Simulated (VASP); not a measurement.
Ni:

```
CELL_PARAMETERS angstrom
0.00000 1.76900 1.76900
1.76900 0.00000 1.76900
1.76900 1.76900 0.00000
ATOMIC_POSITIONS crystal
Ni 0.00000 0.00000 0.00000
```

Base run:

| Quantity | Value |
| --- | --- |
| Program | VASP 6.6.1 |
| Functional | PBEsol |
| Potentials or basis | VASP PAW PBE potentials, release 64 (Ni) |
| Cutoff | 600 eV |
| k mesh | 13 × 13 × 13 |
| Occupations | gaussian, width 0.1 eV |
| Spin | collinear spin, ferromagnetic start |
| Starting moments | [1.67] μB |
| Fixed moment | 1.67 μB |

Its results: pressure 2.6 GPa; site moments Ni +1.59 μB.

Problem. The run is repeated on the same cell with these changes: fixed moment from 1.67 μB to 0.48 μB; moments at the start from [1.67] to [0.48]. What comes out?

Solution. Pressure -13.1 GPa; site moments Ni +0.49 μB.

Caveats: the PAW data sets were made with another functional, which shifts forces and pressure a little; the total moment is fixed, so each spin has its own Fermi level and the state may be an excited one; the cell stands under tension (at least some runs).

Of two timed runs behind this (PBEsol single point), the shorter took 24 s of wall time and the longer 28 s, on one MPI rank of Intel Xeon 8481C. Launch command: `mpirun -np 1 vasp_std > vasp.out`. The hosts were shared, so the times are rough.
